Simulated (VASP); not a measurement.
# AlN (F-43m) in VASP: single point with PBE

Aim: the single point of AlN with PBE.

Everything below comes from runs of VASP 6.6.1. Logs are shortened: lines on timing, memory, paths and dates and some standing lists are left out, and cuts for length are marked.

**1. The cell of the first run**

The structure is cubic, space group F-43m (No. 216). The conventional cell has a = 4.402 Å, b = 4.402 Å, c = 4.402 Å, α = 90.00°, β = 90.00°, γ = 90.00°. Al (site symmetry -43m) has 4 N at 1.91 Å within 2.5 Å. Within 2.5 Å of N (site symmetry -43m) lie 4 Al at 1.91 Å.

**2. Single point, PBE**

The input, INCAR:

```
SYSTEM = AlN
PREC = Accurate ; ENCUT = 600
EDIFF = 1E-6 ; ISMEAR = 0
SIGMA = 0.02 ; LREAL = .FALSE.
LASPH = .TRUE. ; NELM = 120
ALGO = Normal ; ISIF = 2
LWAVE = .FALSE. ; LCHARG = .FALSE.
GGA = PE ; NBANDS = 11
GGA_COMPAT = .FALSE.
```

The input, KPOINTS:

```
regular mesh
0
G
  10 10 10
  0 0 0
```

The input, POSCAR:

```
AlN
1.0
    0.0000000000      2.2012182912      2.2012182912
    2.2012182912      0.0000000000      2.2012182912
    2.2012182912      2.2012182912      0.0000000000
Al N
1 1
Direct
    0.0000000000      0.0000000000      0.0000000000
    0.2500000000      0.2500000000      0.2500000000
```

Potentials or basis: VASP PAW PBE potentials, release 64 (Al, N).

Run with:

```sh
$ cat potpaw_PBE.64/Al/POTCAR potpaw_PBE.64/N/POTCAR > POTCAR
$ mpirun -np 1 vasp_std > vasp.out
```

OUTCAR:

```text
SYSTEM = AlN
   PREC = Accurate
   ENCUT = 600
   EDIFF = 1E-6
   ISMEAR = 0
   LREAL = .FALSE.
   LASPH = .TRUE.
   NELM = 120
   ISIF = 2
   GGA = PE

 ion  position               nearest neighbor table
   1  0.000  0.000  0.000-   2 1.91   2 1.91   2 1.91   2 1.91
   2  0.250  0.250  0.250-   1 1.91   1 1.91   1 1.91   1 1.91

  LATTYP: Found a face centered cubic cell.
 ALAT       =     4.4024365824

  Lattice vectors:

 A1 = (   0.0000000000,   2.2012182912,   2.2012182912)
 A2 = (   2.2012182912,   0.0000000000,   2.2012182912)
 A3 = (   2.2012182912,   2.2012182912,   0.0000000000)

Analysis of symmetry for initial positions (statically):
=====================================================================
 Subroutine PRICEL returns:
 Original cell was already a primitive cell.

 Routine SETGRP: Setting up the symmetry group for a
 face centered cubic supercell.

 Subroutine GETGRP returns: Found 24 space group operations
 (whereof 24 operations were pure point group operations)
 out of a pool of 48 trial point group operations.

The static configuration has the point symmetry T_d .

Analysis of symmetry for dynamics (positions and initial velocities):
=====================================================================
 Subroutine PRICEL returns:
 Original cell was already a primitive cell.

 Routine SETGRP: Setting up the symmetry group for a
 face centered cubic supercell.

 Subroutine GETGRP returns: Found 24 space group operations
 (whereof 24 operations were pure point group operations)
 out of a pool of 48 trial point group operations.

The dynamic configuration has the point symmetry T_d .

 Subroutine INISYM returns: Found 24 space group operations
 (whereof 24 operations are pure point group operations),
 and found     1 'primitive' translations

----------------------------------------------------------------------------------------

                                     Primitive cell

  volume of cell :      21.3314

  direct lattice vectors                    reciprocal lattice vectors
     0.000000000  2.201218291  2.201218291    -0.227146940  0.227146940  0.227146940
     2.201218291  0.000000000  2.201218291     0.227146940 -0.227146940  0.227146940
     2.201218291  2.201218291  0.000000000     0.227146940  0.227146940 -0.227146940

  length of vectors
     3.112992761  3.112992761  3.112992761     0.393430042  0.393430042  0.393430042

  position of ions in fractional coordinates (direct lattice)
     0.000000000  0.000000000  0.000000000
     0.250000000  0.250000000  0.250000000

  ion indices of the primitive-cell ions
   primitive index   ion index
                 1           1
                 2           2

----------------------------------------------------------------------------------------

 KPOINTS: regular mesh

Automatic generation of k-mesh.
 Grid dimensions read from file:
 generate k-points for:   10   10   10

 Generating k-lattice:

  Cartesian coordinates                     Fractional coordinates (reciprocal lattice)
    -0.022714694  0.022714694  0.022714694     0.100000000  0.000000000  0.000000000
     0.022714694 -0.022714694  0.022714694     0.000000000  0.100000000  0.000000000
     0.022714694  0.022714694 -0.022714694     0.000000000  0.000000000  0.100000000

  Length of vectors
     0.039343004  0.039343004  0.039343004

  Shift w.r.t. Gamma in fractional coordinates (k-lattice)
     0.000000000  0.000000000  0.000000000

 Subroutine IBZKPT returns following result:
 ===========================================

 Found     47 irreducible k-points:

 Following reciprocal coordinates:
            Coordinates               Weight
  0.000000  0.000000  0.000000      1.000000
  0.100000  0.000000  0.000000      8.000000
  0.200000  0.000000  0.000000      8.000000
  0.300000  0.000000  0.000000      8.000000
  0.400000  0.000000  0.000000      8.000000
  0.500000  0.000000  0.000000      4.000000
[... 16 lines left out ...]
  0.300000  0.300000  0.000000      6.000000
  0.400000  0.300000  0.000000     24.000000
 [... further k-points ...]
   k-points           NKPTS =     47   k-points in BZ     NKDIM =     47   number of bands    NBANDS=     11
   number of dos      NEDOS =    301   number of ions     NIONS =      2
   total plane-waves  NPLWV =  21952
   dimension x,y,z NGX =    28 NGY =   28 NGZ =   28
   dimension x,y,z NGXF=    56 NGYF=   56 NGZF=   56
   ions per type =               1   1
   NGX,Y,Z   is equivalent  to a cutoff of  14.95, 14.95, 14.95 a.u.
   NGXF,Y,Z  is equivalent  to a cutoff of  29.91, 29.91, 29.91 a.u.
 SYSTEM =  AlN
   PREC   = accura    normal or accurate (medium, high low for compatibility)
   ISTART =      0    job   : 0-new  1-cont  2-samecut
   ICHARG =      2    charge: 1-file 2-atom 10-const
   ISPIN  =      1    spin polarized calculation?
   LNONCOLLINEAR =      F non collinear calculations
   LSORBIT =      F    spin-orbit coupling
   LASPH  =      T    aspherical Exc in radial PAW
   ENCUT  =  600.0 eV  44.10 Ry    6.64 a.u.   6.22  6.22  6.22*2*pi/ulx,y,z
   NELM   =    120;   NELMIN=  2; NELMDL= -5     # of ELM steps
   EDIFF  = 0.1E-05   stopping-criterion for ELM
   LREAL  =      F    real-space projection
   EDIFFG = 0.1E-04   stopping-criterion for IOM
   NSW    =      0    number of steps for IOM
   IBRION =     -1    ionic relax: 0-MD 1-quasi-New 2-CG
   NFREE  =      0    steps in history (QN), initial steepest desc. (CG)
   ISIF   =      2    stress and relaxation
   ISYM   =      2    0-nonsym 1-usesym 2-fastsym
   POTIM  = 0.5000    time-step for ionic-motion
   TEBEG  =    0.0;   TEEND  =   0.0 temperature during run
   PSTRESS=    0.0 pullay stress
   NELECT =       8.0000    total number of electrons
   NUPDOWN=      -1.0000    fix difference up-down
   EMIN   =  10.00;   EMAX   =-10.00  energy-range for DOS
   EFERMI =   0.00;   METHOD = LEGACY
   ISMEAR =     0;   SIGMA  =   0.02  broadening in eV -4-tet -1-fermi 0-gaus
   EFERMI_NEDOS =   21; number of points for ismear=-14 and -15
   IALGO  =     38    algorithm
   IMIX   =      4    mixing-type and parameters
     AMIX     =   0.40;   BMIX     =  1.00
     AMIX_MAG =   1.60;   BMIX_MAG =  1.00
  volume/ion in A,a.u.               =      10.67        71.98
  Fermi-wavevector in a.u.,A,eV,Ry     =   1.180588  2.230988 18.963639  1.393788
  Thomas-Fermi vector in A             =   2.316878
   LORBIT       =      0    0 simple, 1 ext, 2 COOP (PROOUT), +10 PAW based schemes
   GGA     = PE    functional components
   LHFCALC =     F    Hartree Fock is set to
   AEXX    =    0.0000 exact exchange contribution
   IVDW    =     0    specifies the selected vdW correction
   LEPSILON=     F    determine dielectric tensor
   LRPA    =     F    only Hartree local field effects (RPA)
 non-spin polarized calculation
 Gauss-broadening in eV      SIGMA  =   0.02
  energy-cutoff  :      600.00
  volume of cell :       21.33
 maximum number of plane-waves:       728
 NGX is ok and might be reduce to    28

 number of electron       8.0000000 magnetization

 Free energy of the ion-electron system (eV)
  ---------------------------------------------------
  ext. energy  EPLUGINS =         0.00000000
  ---------------------------------------------------
  free energy    TOTEN  =       -14.84893606 eV

  energy without entropy =      -14.84893606  energy(sigma->0) =      -14.84893606

 E-fermi :   5.9351     XC(G=0): -10.8314

 val. band max:        5.7495851814   @ k =   0.0000   0.0000   0.0000
 cond. band min:       9.0549645557   @ k =   0.5000   0.5000   0.0000
 fundamental gap:      3.3053793744
 Fermi energy:         5.9350772882

 k-point     1 :       0.0000    0.0000    0.0000
  band No.  band energies     occupation
      1      -9.0965      2.00000
      2       5.7496      2.00000
      3       5.7496      2.00000
      4       5.7496      2.00000
      5       9.7385      0.00000
      6      18.0782      0.00000
      7      18.0782      0.00000
      8      18.0782      0.00000
      9      23.2500      0.00000
     10      23.2500      0.00000
     11      24.6064      0.00000

 k-point     2 :       0.1000    0.0000    0.0000
  band No.  band energies     occupation
      1      -8.9542      2.00000
      2       4.9385      2.00000
      3       5.6982      2.00000
      4       5.6982      2.00000
      5      10.4056      0.00000
      6      17.6909      0.00000
      7      18.2092      0.00000
      8      18.2092      0.00000
      9      22.0118      0.00000
     10      22.0118      0.00000
     11      23.8288      0.00000

 k-point     3 :       0.2000    0.0000    0.0000
  band No.  band energies     occupation
      1      -8.5496      2.00000
      2       3.3537      2.00000
      3       5.5702      2.00000
      4       5.5702      2.00000
      5      11.5308      0.00000
      6      16.8985      0.00000
      7      18.1584      0.00000
      8      18.1584      0.00000
      9      21.4717      0.00000
     10      21.4717      0.00000
     11      22.9525      0.00000

 k-point     4 :       0.3000    0.0000    0.0000
  band No.  band energies     occupation
      1      -7.9637      2.00000
      2       1.7401      2.00000
      3       5.4235      2.00000
      4       5.4235      2.00000
      5      12.3716      0.00000
      6      16.1594      0.00000
      7      17.5376      0.00000
      8      17.5376      0.00000
      9      22.4829      0.00000
     10      22.4829      0.00000
     11      22.7347      0.00000
[... 239 lines left out ...]
 k-point    22 :      -0.2000    0.2000    0.0000
  band No.  band energies     occupation
      1      -7.7713      2.00000
      2       2.0340      2.00000
      3       4.0849      2.00000
      4       5.4947      2.00000
      5      13.1321      0.00000
      6      15.5284      0.00000
      7      16.9320      0.00000
      8      18.0770      0.00000
      9      20.5281      0.00000
     10      23.8979      0.00000
     11      26.8310      0.00000

 k-point    23 :       0.3000    0.3000    0.0000
  band No.  band energies     occupation
      1      -7.5993      2.00000
      2       2.2653      2.00000
      3       4.5281      2.00000
      4       4.5281      2.00000
      5      11.0035      0.00000
      6      15.2849      0.00000
      7      17.3860      0.00000
      8      19.9840      0.00000
      9      19.9840      0.00000
     10      25.9020      0.00000
     11      29.1203      0.00000

 k-point    24 :       0.4000    0.3000    0.0000
  band No.  band energies     occupation
      1      -7.1532      2.00000
      2       1.6484      2.00000
      3       4.0732      2.00000
      4       4.3663      2.00000
      5      10.6127      0.00000
      6      15.1251      0.00000
      7      17.7256      0.00000
      8      20.0800      0.00000
      9      20.5718      0.00000
     10      26.7929      0.00000
     11      28.9070      0.00000

 [... further k-points ...]
[... 5 lines left out ...]
  --------------------------------------------------------------------------------------
  -------------------------------------------------------------------------------------
  Total       -0.0415793     -0.0415793     -0.0415793      0.0000000      0.0000000      0.0000000
  in kB       -3.1229769     -3.1229769     -3.1229769      0.0000000      0.0000000      0.0000000
  external PRESSURE =      -3.1229769 kB  Pullay stress =       0.0000000 kB

 VOLUME and BASIS-vectors are now :
 -----------------------------------------------------------------------------
  energy-cutoff  :      600.00
  volume of cell :       21.33
      direct lattice vectors                 reciprocal lattice vectors
     0.000000000  2.201218291  2.201218291    -0.227146940  0.227146940  0.227146940
     2.201218291  0.000000000  2.201218291     0.227146940 -0.227146940  0.227146940
     2.201218291  2.201218291  0.000000000     0.227146940  0.227146940 -0.227146940

 POSITION                                       TOTAL-FORCE (eV/Angst)
 -----------------------------------------------------------------------------------
      0.00000      0.00000      0.00000        -0.000000     -0.000000      0.000000
      1.10061      1.10061      1.10061         0.000000      0.000000     -0.000000
 -----------------------------------------------------------------------------------
    total drift:                                0.000000      0.000000      0.000000

  FREE ENERGIE OF THE ION-ELECTRON SYSTEM (eV)
  ---------------------------------------------------
  free  energy   TOTEN  =       -14.8489360555 eV

  energy  without entropy=      -14.8489360555  energy(sigma->0) =      -14.84893606
```

It took 15 s on 1 thread of Intel Xeon 8481C, shared host; peak memory 0.15 GiB.

Results:

* Free energy: -14.8489 eV
* Pressure: -0.3 GPa
* Band gap on the k mesh: 3.31 eV (least direct gap 3.99 eV)

A k mesh can miss the band edges.
